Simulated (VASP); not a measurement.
# Pb2S (Fm-3m) in VASP: relaxation of cell and atoms with r2SCAN

Aim: the relaxation of cell and atoms of Pb2S with r2SCAN.

All numbers are computed with VASP 6.6.1; they aren't measurements. Logs are shortened: lines on timing, memory, paths and dates and some standing lists are left out, and cuts for length are marked.

## Step 1: The cell of the first run

It takes space group Fm-3m (No. 225, cubic). Conventional cell: a = 7.164 Å, b = 7.164 Å, c = 7.164 Å, α = 90.00°, β = 90.00°, γ = 90.00°. Pb (site symmetry -43m) has 4 S at 3.10 Å and 6 Pb at 3.58 Å within 4.1 Å. Within 4.1 Å of S (site symmetry m-3m) lie 8 Pb at 3.10 Å.

## Step 2: Relaxation of cell and atoms, r2SCAN

The input, POSCAR:

```
Pb2S
1.0
    0.0000000000      3.5820760000      3.5820760000
    3.5820760000      0.0000000000      3.5820760000
    3.5820760000      3.5820760000      0.0000000000
Pb S
2 1
Direct
    0.2500000000      0.2500000000      0.2500000000
    0.7500000000      0.7500000000      0.7500000000
    0.0000000000      0.0000000000      0.0000000000
```

The input, INCAR.step1:

```
SYSTEM = Pb2S
PREC     = Accurate       ! precision mode
ENCUT    = 550            ! plane-wave cutoff, eV
ISMEAR   = -1             ! smearing method
SIGMA    = 0.1            ! smearing width, eV
LREAL    = .False.        ! projectors in reciprocal space
LASPH    = .True.         ! aspherical terms in the spheres
NELM     = 120            ! most SCF steps
GGA      = PE             ! functional
ALGO     = Normal         ! electronic algorithm
EDIFF    = 1E-5           ! SCF threshold, eV
LWAVE    = .True.         ! write WAVECAR
LCHARG   = .False.        ! write CHGCAR
GGA_COMPAT= .False.      
IBRION   = 2              ! ionic algorithm
ISIF     = 3              ! what is computed and relaxed
EDIFFG   = -0.005         ! ionic threshold
NELMIN   = 4            
NSW      = 100            ! ionic steps
```

The input, INCAR.step2:

```
SYSTEM = Pb2S
PREC     = Accurate       ! precision mode
ENCUT    = 550            ! plane-wave cutoff, eV
EDIFF    = 1E-7           ! SCF threshold, eV
ISMEAR   = -1             ! smearing method
SIGMA    = 0.1            ! smearing width, eV
LREAL    = .False.        ! projectors in reciprocal space
LASPH    = .True.         ! aspherical terms in the spheres
NELM     = 120            ! most SCF steps
ALGO     = Normal         ! electronic algorithm
ISIF     = 3              ! what is computed and relaxed
LWAVE    = .False.        ! write WAVECAR
LCHARG   = .False.        ! write CHGCAR
METAGGA  = R2SCAN         ! meta-GGA
LMIXTAU  = .True.       
IBRION   = 2              ! ionic algorithm
NSW      = 60             ! ionic steps
EDIFFG   = -0.01          ! ionic threshold
ISTART   = 1            
GGA_COMPAT= .False.      
NELMIN   = 4
```

The input, KPOINTS:

```
regular mesh
0
Gamma
  4 4 4
  0 0 0
```

Potentials or basis: VASP PAW PBE potentials, release 64 (Pb_d, S).

Started as:

```sh
$ cat potpaw_PBE.64/Pb_d/POTCAR potpaw_PBE.64/S/POTCAR > POTCAR
$ cp INCAR.step1 INCAR
$ mpirun -np 1 vasp_std > vasp.out
$ cp INCAR.step2 INCAR
$ mpirun -np 1 vasp_std > vasp.out
```

OUTCAR:

```text
SYSTEM = Pb2S
   PREC = Accurate
   ENCUT = 550
   EDIFF = 1E-7
   ISMEAR = -1
   LREAL = .False.
   LASPH = .True.
   NELM = 120
   ISIF = 3
   METAGGA = R2SCAN
   IBRION = 2
   NSW = 60
   EDIFFG = -0.01
   ISTART = 1
   NELMIN = 4

 ion  position               nearest neighbor table
   1  0.250  0.250  0.250-   3 3.10   3 3.10   3 3.10   3 3.10   2 3.58   2 3.58   2 3.58   2 3.58
                             2 3.58   2 3.58
   2  0.750  0.750  0.750-   3 3.10   3 3.10   3 3.10   3 3.10   1 3.58   1 3.58   1 3.58   1 3.58
                             1 3.58   1 3.58
   3  0.000  0.000  0.000-   2 3.10   2 3.10   2 3.10   1 3.10   1 3.10   1 3.10   2 3.10   1 3.10

  LATTYP: Found a face centered cubic cell.
 ALAT       =     7.1641520000

  Lattice vectors:

 A1 = (   0.0000000000,   3.5820760000,   3.5820760000)
 A2 = (   3.5820760000,   0.0000000000,   3.5820760000)
 A3 = (   3.5820760000,   3.5820760000,   0.0000000000)

Analysis of symmetry for initial positions (statically):
=====================================================================
 Subroutine PRICEL returns:
 Original cell was already a primitive cell.

 Routine SETGRP: Setting up the symmetry group for a
 face centered cubic supercell.

 Subroutine GETGRP returns: Found 48 space group operations
 (whereof 48 operations were pure point group operations)
 out of a pool of 48 trial point group operations.

The static configuration has the point symmetry O_h .

Analysis of symmetry for dynamics (positions and initial velocities):
=====================================================================
 Subroutine PRICEL returns:
 Original cell was already a primitive cell.

 Routine SETGRP: Setting up the symmetry group for a
 face centered cubic supercell.

 Subroutine GETGRP returns: Found 48 space group operations
 (whereof 48 operations were pure point group operations)
 out of a pool of 48 trial point group operations.

The dynamic configuration has the point symmetry O_h .

 Subroutine INISYM returns: Found 48 space group operations
 (whereof 48 operations are pure point group operations),
 and found     1 'primitive' translations

----------------------------------------------------------------------------------------

                                     Primitive cell

  volume of cell :      91.9252

  direct lattice vectors                    reciprocal lattice vectors
     0.000000000  3.582076000  3.582076000    -0.139583861  0.139583861  0.139583861
     3.582076000  0.000000000  3.582076000     0.139583861 -0.139583861  0.139583861
     3.582076000  3.582076000  0.000000000     0.139583861  0.139583861 -0.139583861

  length of vectors
     5.065820461  5.065820461  5.065820461     0.241766340  0.241766340  0.241766340

  position of ions in fractional coordinates (direct lattice)
     0.250000000  0.250000000  0.250000000
     0.750000000  0.750000000  0.750000000
     0.000000000  0.000000000  0.000000000

  ion indices of the primitive-cell ions
   primitive index   ion index
                 1           1
                 2           2
                 3           3

----------------------------------------------------------------------------------------

 KPOINTS: regular mesh

Automatic generation of k-mesh.
 Grid dimensions read from file:
 generate k-points for:    4    4    4

 Generating k-lattice:

  Cartesian coordinates                     Fractional coordinates (reciprocal lattice)
    -0.034895965  0.034895965  0.034895965     0.250000000  0.000000000  0.000000000
     0.034895965 -0.034895965  0.034895965     0.000000000  0.250000000  0.000000000
     0.034895965  0.034895965 -0.034895965     0.000000000  0.000000000  0.250000000

  Length of vectors
     0.060441585  0.060441585  0.060441585

  Shift w.r.t. Gamma in fractional coordinates (k-lattice)
     0.000000000  0.000000000  0.000000000

 Subroutine IBZKPT returns following result:
 ===========================================

 Found      8 irreducible k-points:

 Following reciprocal coordinates:
            Coordinates               Weight
  0.000000  0.000000  0.000000      1.000000
  0.250000  0.000000  0.000000      8.000000
  0.500000  0.000000  0.000000      4.000000
  0.250000  0.250000  0.000000      6.000000
  0.500000  0.250000  0.000000     24.000000
 -0.250000  0.250000  0.000000     12.000000
  0.500000  0.500000  0.000000      3.000000
 -0.250000  0.500000  0.250000      6.000000
   k-points           NKPTS =      8   k-points in BZ     NKDIM =      8   number of bands    NBANDS=     21
   number of dos      NEDOS =    301   number of ions     NIONS =      3
   total plane-waves  NPLWV =  64000
   dimension x,y,z NGX =    40 NGY =   40 NGZ =   40
   dimension x,y,z NGXF=    80 NGYF=   80 NGZF=   80
   ions per type =               2   1
   NGX,Y,Z   is equivalent  to a cutoff of  13.13, 13.13, 13.13 a.u.
   NGXF,Y,Z  is equivalent  to a cutoff of  26.25, 26.25, 26.25 a.u.
 SYSTEM =  Pb2S
   PREC   = accura    normal or accurate (medium, high low for compatibility)
   ISTART =      1    job   : 0-new  1-cont  2-samecut
   ICHARG =      0    charge: 1-file 2-atom 10-const
   ISPIN  =      1    spin polarized calculation?
   LNONCOLLINEAR =      F non collinear calculations
   LSORBIT =      F    spin-orbit coupling
   LASPH  =      T    aspherical Exc in radial PAW
   ENCUT  =  550.0 eV  40.42 Ry    6.36 a.u.   9.69  9.69  9.69*2*pi/ulx,y,z
   NELM   =    120;   NELMIN=  4; NELMDL=  0     # of ELM steps
   EDIFF  = 0.1E-06   stopping-criterion for ELM
   LREAL  =      F    real-space projection
   EDIFFG = -.1E-01   stopping-criterion for IOM
   NSW    =     60    number of steps for IOM
   IBRION =      2    ionic relax: 0-MD 1-quasi-New 2-CG
   NFREE  =      1    steps in history (QN), initial steepest desc. (CG)
   ISIF   =      3    stress and relaxation
   ISYM   =      2    0-nonsym 1-usesym 2-fastsym
   POTIM  = 0.5000    time-step for ionic-motion
   TEBEG  =    0.0;   TEEND  =   0.0 temperature during run
   PSTRESS=    0.0 pullay stress
   NELECT =      34.0000    total number of electrons
   NUPDOWN=      -1.0000    fix difference up-down
   EMIN   =  10.00;   EMAX   =-10.00  energy-range for DOS
   EFERMI =   0.00;   METHOD = LEGACY
   ISMEAR =    -1;   SIGMA  =   0.10  broadening in eV -4-tet -1-fermi 0-gaus
   EFERMI_NEDOS =   21; number of points for ismear=-14 and -15
   IALGO  =     38    algorithm
   IMIX   =      4    mixing-type and parameters
     AMIX     =   0.40;   BMIX     =  1.00
     AMIX_MAG =   1.60;   BMIX_MAG =  1.00
  volume/ion in A,a.u.               =      30.64       206.78
  Fermi-wavevector in a.u.,A,eV,Ry     =   1.175140  2.220693 18.789026  1.380954
  Thomas-Fermi vector in A             =   2.311526
   LORBIT       =      0    0 simple, 1 ext, 2 COOP (PROOUT), +10 PAW based schemes
   METAGGA = R2SCAN    functional components
   LHFCALC =     F    Hartree Fock is set to
   AEXX    =    0.0000 exact exchange contribution
   IVDW    =     0    specifies the selected vdW correction
   LEPSILON=     F    determine dielectric tensor
   LRPA    =     F    only Hartree local field effects (RPA)
 conjugate gradient relaxation of ions
 non-spin polarized calculation
  energy-cutoff  :      550.00
  volume of cell :       91.93
 maximum number of plane-waves:      2733
 NGX is ok and might be reduce to    40

--------------------------------------- Ionic step        1  -------------------------------------------

 number of electron      34.0000005 magnetization

 Free energy of the ion-electron system (eV)
  ---------------------------------------------------
  ext. energy  EPLUGINS =         0.00000000
  ---------------------------------------------------
  free energy    TOTEN  =      -120.35297557 eV

  energy without entropy =     -120.27341282  energy(sigma->0) =     -120.31319420

------------------------ aborting loop because EDIFF is reached ----------------------------------------

  FORCE on cell =-STRESS in cart. coord.  units (eV):
  Direction    XX          YY          ZZ          XY          YZ          ZX
  --------------------------------------------------------------------------------------
  -------------------------------------------------------------------------------------
  Total       -0.4421725     -0.4421725     -0.4421725      0.0000000     -0.0000000      0.0000000
  in kB       -7.7066898     -7.7066898     -7.7066898      0.0000000     -0.0000000      0.0000000
  external PRESSURE =      -7.7066898 kB  Pullay stress =       0.0000000 kB
[... 22 lines left out ...]
  energy  without entropy=     -120.2734128241  energy(sigma->0) =     -120.31319420

--------------------------------------- Ionic step        2  -------------------------------------------

 number of electron      34.0000001 magnetization

 E-fermi :   5.9950     XC(G=0): -10.0027

 val. band max:        5.9808621418   @ k =   0.5000   0.0000   0.0000
 cond. band min:       6.0302905823   @ k =  -0.2500   0.2500   0.0000
 fundamental gap:      0.0494284405
 Fermi energy:         5.9949801697

 k-point     1 :       0.0000    0.0000    0.0000
  band No.  band energies     occupation
      1     -12.2501      2.00000
      2     -12.2501      2.00000
      3     -12.1471      2.00000
      4     -12.1471      2.00000
      5     -12.1471      2.00000
      6     -11.9847      2.00000
[... 215 lines left out ...]
  energy  without entropy=     -120.2794786033  energy(sigma->0) =     -120.31824899

--------------------------------------- Ionic step        3  -------------------------------------------

 number of electron      34.0000002 magnetization

 Free energy of the ion-electron system (eV)
  ---------------------------------------------------
  ext. energy  EPLUGINS =         0.00000000
  ---------------------------------------------------
  free energy    TOTEN  =      -120.35712282 eV

  energy without entropy =     -120.27930826  energy(sigma->0) =     -120.31821554

 E-fermi :   5.9675     XC(G=0):  -9.9882

 val. band max:        5.9546371595   @ k =   0.5000   0.0000   0.0000
 cond. band min:       6.0025025201   @ k =  -0.2500   0.2500   0.0000
 fundamental gap:      0.0478653606
 Fermi energy:         5.9674519841

 k-point     1 :       0.0000    0.0000    0.0000
  band No.  band energies     occupation
      1     -12.2780      2.00000
      2     -12.2780      2.00000
      3     -12.1756      2.00000
      4     -12.1756      2.00000
      5     -12.1756      2.00000
      6     -12.0149      2.00000
[... 211 lines left out ...]
  FREE ENERGIE OF THE ION-ELECTRON SYSTEM (eV)
  ---------------------------------------------------
  free  energy   TOTEN  =      -120.3571228234 eV

  energy  without entropy=     -120.2793082624  energy(sigma->0) =     -120.31821554

 reached required accuracy - stopping structural energy minimisation
```

Wall time 4.8 min (1 thread of Intel Xeon 8481C, shared host); peak memory 0.27 GiB.

Results:

```yaml
Free_energy: -120.3571 eV
Relaxed_volume: 30.08 Å³/atom
Relaxed_cell: a = 5.035 Å, b = 5.035 Å, c = 5.035 Å, α = 60.00°, β = 60.00°, γ = 60.00°
Space_group_after_relaxing_to_0.1_Å: Fm-3m (No. 225)
Energy_gained_by_relaxing: 1.4 meV/atom
Ionic_steps: 3
Pressure_after_relaxing: 0.0 GPa
Band_gap_on_the_k_mesh: zero (bands 17 and 18 overlap by 1.19 eV)
```

Step by step:
```
step  energy change (eV)  largest force (eV/Å)  pressure (GPa)  volume (Å³)
   1              0.0000                0.0000           -0.77        91.93
   2             -0.0040                0.0000            0.13        89.98
   3             -0.0041                0.0000            0.00        90.24
```

Final structure:
```
Pb S
1.0
     0.00000    3.56003    3.56003
     3.56003    0.00000    3.56003
     3.56003    3.56003    0.00000
Pb S
2 1
Direct
  0.25000 0.25000 0.25000
  0.75000 0.75000 0.75000
  0.00000 0.00000 0.00000
```

Caveat: the k points lie up to 0.38 Å⁻¹ apart in the final cell, too coarse for converged energies and pressures of a metal; the PAW data sets were made with another functional, which shifts forces and pressure a little; spin-orbit coupling is left out, which moves the levels of the heavy elements.

The gap in the log of VASP goes by the Fermi energy; the results here count the filled bands.